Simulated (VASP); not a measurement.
# TiGeRu4 (F-43m) in VASP: notebook

The runs below take TiGeRu4 through single point, with PBE.

Everything below comes from runs of VASP 6.6.1. Logs are shortened: lines on timing, memory, paths and dates and some standing lists are left out, and cuts for length are marked.

## Step 1: The cell of the first run

Symmetry: F-43m, No. 216, cubic system. Conventional cell: a = 7.177 Å, b = 7.177 Å, c = 7.177 Å, α = 90.00°, β = 90.00°, γ = 90.00°. Ti (site symmetry -43m) has 12 Ru at 2.98 Å and 4 Ge at 3.11 Å within 3.9 Å. Within 3.9 Å of Ge (site symmetry -43m) lie 12 Ru at 2.97 Å and 4 Ti at 3.11 Å. Within 3.3 Å of Ru (site symmetry 3m) lie 6 Ru at 2.52 to 2.55 Å and 3 Ge at 2.97 Å and 3 Ti at 2.98 Å.

The cell was generated, and may not be a known phase.

## Step 2: Single point, PBE

The input, INCAR:

```
SYSTEM = TiGeRu4
ALGO = Normal
EDIFF = 1E-6
ENCUT = 500
GGA = PE
GGA_COMPAT = .FALSE.
ISIF = 2
ISMEAR = 0
LASPH = .TRUE.
LCHARG = .TRUE.
LELF = .TRUE.
LREAL = .FALSE.
LVHAR = .TRUE.
LWAVE = .FALSE.
NBANDS = 50
NELM = 120
PREC = Accurate
SIGMA = 0.2
```

The input, KPOINTS:

```
k-points
0
G
  4 4 4
  0 0 0
```

The input, POSCAR:

```
TiGeRu4
1.0
    0.0000000000      3.5883037844      3.5883037844
    3.5883037844      0.0000000000      3.5883037844
    3.5883037844      3.5883037844      0.0000000000
Ti Ge Ru
1 1 4
Direct
    0.7500000000      0.7500000000      0.7500000000
    0.0000000000      0.0000000000      0.0000000000
    0.3741618307      0.8775145078      0.3741618307
    0.3741618307      0.3741618307      0.8775145078
    0.8775145078      0.3741618307      0.3741618307
    0.3741618307      0.3741618307      0.3741618307
```

Potentials or basis: VASP PAW PBE potentials, release 64 (Ti_sv, Ge_d, Ru_pv).

The run is started by

```console
cat potpaw_PBE.64/Ti_sv/POTCAR potpaw_PBE.64/Ge_d/POTCAR potpaw_PBE.64/Ru_pv/POTCAR > POTCAR
mpirun -np 1 vasp_std > vasp.out
```

OUTCAR:

```text
SYSTEM = TiGeRu4
   EDIFF = 1E-6
   ENCUT = 500
   GGA = PE
   ISIF = 2
   ISMEAR = 0
   LASPH = .TRUE.
   LREAL = .FALSE.
   NELM = 120
   PREC = Accurate

 ion  position               nearest neighbor table
   1  0.750  0.750  0.750-   3 2.98   4 2.98   4 2.98   5 2.98   3 2.98   5 2.98   6 2.98   6 2.98
                             6 2.98   3 2.98   5 2.98   4 2.98
   2  0.000  0.000  0.000-   3 2.97   4 2.97   5 2.97   6 2.97   6 2.97   6 2.97   4 2.97   5 2.97
                             5 2.97   3 2.97   4 2.97   3 2.97
   3  0.374  0.878  0.374-   4 2.52   5 2.52   6 2.52   5 2.55   4 2.55   6 2.55   2 2.97   2 2.97
                             2 2.97   1 2.98   1 2.98   1 2.98
   4  0.374  0.374  0.878-   3 2.52   5 2.52   6 2.52   3 2.55   5 2.55   6 2.55   2 2.97   2 2.97
                             2 2.97   1 2.98   1 2.98   1 2.98
   5  0.878  0.374  0.374-   3 2.52   4 2.52   6 2.52   3 2.55   4 2.55   6 2.55   2 2.97   2 2.97
                             2 2.97   1 2.98   1 2.98   1 2.98
   6  0.374  0.374  0.374-   3 2.52   4 2.52   5 2.52   5 2.55   3 2.55   4 2.55   2 2.97   2 2.97
                             2 2.97   1 2.98   1 2.98   1 2.98

  LATTYP: Found a face centered cubic cell.
 ALAT       =     7.1766075688

  Lattice vectors:

 A1 = (   0.0000000000,   3.5883037844,   3.5883037844)
 A2 = (   3.5883037844,   0.0000000000,   3.5883037844)
 A3 = (   3.5883037844,   3.5883037844,   0.0000000000)

Analysis of symmetry for initial positions (statically):
=====================================================================
 Subroutine PRICEL returns:
 Original cell was already a primitive cell.

 Routine SETGRP: Setting up the symmetry group for a
 face centered cubic supercell.

 Subroutine GETGRP returns: Found 24 space group operations
 (whereof 24 operations were pure point group operations)
 out of a pool of 48 trial point group operations.

The static configuration has the point symmetry T_d .

Analysis of symmetry for dynamics (positions and initial velocities):
=====================================================================
 Subroutine PRICEL returns:
 Original cell was already a primitive cell.

 Routine SETGRP: Setting up the symmetry group for a
 face centered cubic supercell.

 Subroutine GETGRP returns: Found 24 space group operations
 (whereof 24 operations were pure point group operations)
 out of a pool of 48 trial point group operations.

The dynamic configuration has the point symmetry T_d .

 Subroutine INISYM returns: Found 24 space group operations
 (whereof 24 operations are pure point group operations),
 and found     1 'primitive' translations

----------------------------------------------------------------------------------------

                                     Primitive cell

  volume of cell :      92.4055

  direct lattice vectors                    reciprocal lattice vectors
     0.000000000  3.588303784  3.588303784    -0.139341603  0.139341603  0.139341603
     3.588303784  0.000000000  3.588303784     0.139341603 -0.139341603  0.139341603
     3.588303784  3.588303784  0.000000000     0.139341603  0.139341603 -0.139341603

  length of vectors
     5.074627878  5.074627878  5.074627878     0.241346735  0.241346735  0.241346735

  position of ions in fractional coordinates (direct lattice)
     0.750000000  0.750000000  0.750000000
     0.000000000  0.000000000  0.000000000
     0.374161831  0.877514508  0.374161831
     0.374161831  0.374161831  0.877514508
     0.877514508  0.374161831  0.374161831
     0.374161831  0.374161831  0.374161831

  ion indices of the primitive-cell ions
   primitive index   ion index
                 1           1
                 2           2
                 3           3
                 4           4
                 5           5
                 6           6

----------------------------------------------------------------------------------------

 KPOINTS: k-points

Automatic generation of k-mesh.
 Grid dimensions read from file:
 generate k-points for:    4    4    4

 Generating k-lattice:

  Cartesian coordinates                     Fractional coordinates (reciprocal lattice)
    -0.034835401  0.034835401  0.034835401     0.250000000  0.000000000  0.000000000
     0.034835401 -0.034835401  0.034835401     0.000000000  0.250000000  0.000000000
     0.034835401  0.034835401 -0.034835401     0.000000000  0.000000000  0.250000000

  Length of vectors
     0.060336684  0.060336684  0.060336684

  Shift w.r.t. Gamma in fractional coordinates (k-lattice)
     0.000000000  0.000000000  0.000000000

 Subroutine IBZKPT returns following result:
 ===========================================

 Found      8 irreducible k-points:

 Following reciprocal coordinates:
            Coordinates               Weight
  0.000000  0.000000  0.000000      1.000000
  0.250000  0.000000  0.000000      8.000000
  0.500000  0.000000  0.000000      4.000000
  0.250000  0.250000  0.000000      6.000000
  0.500000  0.250000  0.000000     24.000000
 -0.250000  0.250000  0.000000     12.000000
  0.500000  0.500000  0.000000      3.000000
 -0.250000  0.500000  0.250000      6.000000
   k-points           NKPTS =      8   k-points in BZ     NKDIM =      8   number of bands    NBANDS=     50
   number of dos      NEDOS =    301   number of ions     NIONS =      6
   total plane-waves  NPLWV =  64000
   dimension x,y,z NGX =    40 NGY =   40 NGZ =   40
   dimension x,y,z NGXF=    80 NGYF=   80 NGZF=   80
   ions per type =               1   1   4
   NGX,Y,Z   is equivalent  to a cutoff of  13.10, 13.10, 13.10 a.u.
   NGXF,Y,Z  is equivalent  to a cutoff of  26.21, 26.21, 26.21 a.u.
 SYSTEM =  TiGeRu4
   PREC   = accura    normal or accurate (medium, high low for compatibility)
   ISTART =      0    job   : 0-new  1-cont  2-samecut
   ICHARG =      2    charge: 1-file 2-atom 10-const
   ISPIN  =      1    spin polarized calculation?
   LNONCOLLINEAR =      F non collinear calculations
   LSORBIT =      F    spin-orbit coupling
   LASPH  =      T    aspherical Exc in radial PAW
   ENCUT  =  500.0 eV  36.75 Ry    6.06 a.u.   9.25  9.25  9.25*2*pi/ulx,y,z
   NELM   =    120;   NELMIN=  2; NELMDL= -5     # of ELM steps
   EDIFF  = 0.1E-05   stopping-criterion for ELM
   LREAL  =      F    real-space projection
   EDIFFG = 0.1E-04   stopping-criterion for IOM
   NSW    =      0    number of steps for IOM
   IBRION =     -1    ionic relax: 0-MD 1-quasi-New 2-CG
   NFREE  =      0    steps in history (QN), initial steepest desc. (CG)
   ISIF   =      2    stress and relaxation
   ISYM   =      2    0-nonsym 1-usesym 2-fastsym
   POTIM  = 0.5000    time-step for ionic-motion
   TEBEG  =    0.0;   TEEND  =   0.0 temperature during run
   PSTRESS=    0.0 pullay stress
   NELECT =      82.0000    total number of electrons
   NUPDOWN=      -1.0000    fix difference up-down
   EMIN   =  10.00;   EMAX   =-10.00  energy-range for DOS
   EFERMI =   0.00;   METHOD = LEGACY
   ISMEAR =     0;   SIGMA  =   0.20  broadening in eV -4-tet -1-fermi 0-gaus
   EFERMI_NEDOS =   21; number of points for ismear=-14 and -15
   IALGO  =     38    algorithm
   IMIX   =      4    mixing-type and parameters
     AMIX     =   0.40;   BMIX     =  1.00
     AMIX_MAG =   1.60;   BMIX_MAG =  1.00
  volume/ion in A,a.u.               =      15.40       103.93
  Fermi-wavevector in a.u.,A,eV,Ry     =   1.573187  2.972892 33.673279  2.474916
  Thomas-Fermi vector in A             =   2.674509
   LORBIT       =      0    0 simple, 1 ext, 2 COOP (PROOUT), +10 PAW based schemes
   GGA     = PE    functional components
   LHFCALC =     F    Hartree Fock is set to
   AEXX    =    0.0000 exact exchange contribution
   IVDW    =     0    specifies the selected vdW correction
   LEPSILON=     F    determine dielectric tensor
   LRPA    =     F    only Hartree local field effects (RPA)
 non-spin polarized calculation
 Gauss-broadening in eV      SIGMA  =   0.20
  energy-cutoff  :      500.00
  volume of cell :       92.41
 maximum number of plane-waves:      2397
 NGX is ok and might be reduce to    40

 number of electron      82.0000026 magnetization

 Free energy of the ion-electron system (eV)
  ---------------------------------------------------
  ext. energy  EPLUGINS =         0.00000000
  ---------------------------------------------------
  free energy    TOTEN  =       -48.22044202 eV

  energy without entropy =      -48.05897756  energy(sigma->0) =      -48.13970979

 E-fermi :  10.5718     XC(G=0): -12.8932

 val. band max:       10.5058917316   @ k =   0.2500   0.2500   0.0000
 cond. band min:      10.5881044088   @ k =   0.0000   0.0000   0.0000
 fundamental gap:      0.0822126772
 Fermi energy:        10.5717888267

 k-point     1 :       0.0000    0.0000    0.0000
  band No.  band energies     occupation
      1     -46.8735      2.00000
      2     -33.4427      2.00000
      3     -32.6188      2.00000
      4     -32.6188      2.00000
      5     -32.6188      2.00000
      6     -32.3364      2.00000
[... 42 lines left out ...]
     49      13.4252      0.00000
     50      13.4252      0.00000

 k-point     2 :       0.2500    0.0000    0.0000
  band No.  band energies     occupation
      1     -46.8736      2.00000
      2     -33.3185      2.00000
      3     -32.5882      2.00000
      4     -32.5653      2.00000
      5     -32.5653      2.00000
      6     -32.2993      2.00000
[... 42 lines left out ...]
     49      13.4106      0.00000
     50      13.4248      0.00000

 k-point     3 :       0.5000    0.0000    0.0000
  band No.  band energies     occupation
      1     -46.8737      2.00000
      2     -33.1709      2.00000
      3     -32.5160      2.00000
      4     -32.5160      2.00000
      5     -32.4812      2.00000
      6     -32.2629      2.00000
[... 254 lines left out ...]
     49      12.5694      0.00000
     50      13.2643      0.00000

 k-point     8 :      -0.2500    0.5000    0.2500
  band No.  band energies     occupation
      1     -46.8737      2.00000
      2     -32.8944      2.00000
      3     -32.8247      2.00000
      4     -32.3979      2.00000
      5     -32.3750      2.00000
      6     -32.2472      2.00000
[... 42 lines left out ...]
     49      12.2670      0.00000
     50      12.3125      0.00000

------------------------ aborting loop because EDIFF is reached ----------------------------------------

  FORCE on cell =-STRESS in cart. coord.  units (eV):
  Direction    XX          YY          ZZ          XY          YZ          ZX
  --------------------------------------------------------------------------------------
  -------------------------------------------------------------------------------------
  Total        0.0445282      0.0445282      0.0445282      0.0000000     -0.0000000      0.0000000
  in kB        0.7720555      0.7720555      0.7720555      0.0000000     -0.0000000      0.0000000
  external PRESSURE =       0.7720555 kB  Pullay stress =       0.0000000 kB

 VOLUME and BASIS-vectors are now :
 -----------------------------------------------------------------------------
  energy-cutoff  :      500.00
  volume of cell :       92.41
      direct lattice vectors                 reciprocal lattice vectors
     0.000000000  3.588303784  3.588303784    -0.139341603  0.139341603  0.139341603
     3.588303784  0.000000000  3.588303784     0.139341603 -0.139341603  0.139341603
     3.588303784  3.588303784  0.000000000     0.139341603  0.139341603 -0.139341603

 POSITION                                       TOTAL-FORCE (eV/Angst)
 -----------------------------------------------------------------------------------
      5.38246      5.38246      5.38246        -0.000000     -0.000000     -0.000000
      0.00000      0.00000      0.00000        -0.000000     -0.000000     -0.000000
      4.49139      2.68521      4.49139        -0.041881      0.041881     -0.041881
      4.49139      4.49139      2.68521        -0.041881     -0.041881      0.041881
      2.68521      4.49139      4.49139         0.041881     -0.041881     -0.041881
      2.68521      2.68521      2.68521         0.041881      0.041881      0.041881
 -----------------------------------------------------------------------------------
    total drift:                                0.000001      0.000001      0.000000

  FREE ENERGIE OF THE ION-ELECTRON SYSTEM (eV)
  ---------------------------------------------------
  free  energy   TOTEN  =       -48.2204420167 eV

  energy  without entropy=      -48.0589775560  energy(sigma->0) =      -48.13970979
```

Wall time 88 s (1 thread of Intel Xeon 8481C, shared host); peak memory 0.25 GiB.

Results:

```yaml
Free_energy: -48.2204 eV
Pressure: 0.1 GPa
Largest_force: 0.073 eV/Å
Band_gap_on_the_k_mesh: zero (bands 41 and 42 overlap by 0.31 eV)
```

Forces on the atoms (eV/Å):
```
Ti   0.000  0.000  0.000
Ge   0.000  0.000  0.000
Ru  -0.042  0.042 -0.042
Ru  -0.042 -0.042  0.042
Ru   0.042 -0.042 -0.042
Ru   0.042  0.042  0.042
```

Caveat: the k points lie up to 0.38 Å⁻¹ apart.

## Step 3: Single point, PBE

The input, INCAR:

```
PREC = Accurate
ENCUT = 500
EDIFF = 1E-6
ISMEAR = 0
SIGMA = 0.2
LREAL = False
LASPH = True
NELM = 120
ALGO = Normal
ISIF = 2
LWAVE = False
LCHARG = False
GGA = PE
NBANDS = 50
GGA_COMPAT = False
```

The input, KPOINTS:

```
Automatic mesh
0
Gamma
  4 4 4
```

The input, POSCAR:

```
TiGeRu4
1.0
    0.0000000000      3.5879207448      3.5879207448
    3.5879207448      0.0000000000      3.5879207448
    3.5879207448      3.5879207448      0.0000000000
Ti Ge Ru
1 1 4
Direct
    0.0000000000      0.0000000000      0.0000000000
    0.2500000000      0.2500000000      0.2500000000
    0.6242774000      0.6242774000      0.1271678001
    0.6242774000      0.1271678001      0.6242774000
    0.1271678001      0.6242774000      0.6242774000
    0.6242774000      0.6242774000      0.6242774000
```

Potentials or basis: VASP PAW PBE potentials, release 64 (Ti_sv, Ge_d, Ru_pv).

The run is started by

```console
cat potpaw_PBE.64/Ti_sv/POTCAR potpaw_PBE.64/Ge_d/POTCAR potpaw_PBE.64/Ru_pv/POTCAR > POTCAR
mpirun -np 1 vasp_std > vasp.out
```

It took 64 s on 1 thread of Intel Xeon 8481C, shared host; peak memory 0.25 GiB.

It converged, with:

```
Free energy            : -48.2205 eV
Pressure               : 0.2 GPa
Largest force          : 0.008 eV/Å
Band gap on the k mesh : zero (bands 41 and 42 overlap by 0.31 eV)
```

Forces on the atoms (eV/Å):
```
Ti   0.000  0.000  0.000
Ge   0.000  0.000  0.000
Ru  -0.004 -0.004  0.004
Ru  -0.004  0.004 -0.004
Ru   0.004 -0.004 -0.004
Ru   0.004  0.004  0.004
```

Levels at points of the mesh, in eV from the Fermi level:
```
           k point  band 38  band 39  band 40  band 41  band 42  band 43  band 44  band 45
(0.00, 0.00, 0.00)    -0.08    -0.08    -0.08     0.02     0.02     0.02     0.69     0.69
(0.50, 0.00, 0.00)    -0.36    -0.36    -0.20     0.15     0.15     0.30     0.84     0.84
(0.50, 0.50, 0.00)    -2.03    -1.89    -0.70    -0.20    -0.15    -0.15     0.14     0.92
```

Caveat: the k points lie up to 0.38 Å⁻¹ apart.

The gap in the log of VASP goes by the Fermi energy; the results here count the filled bands.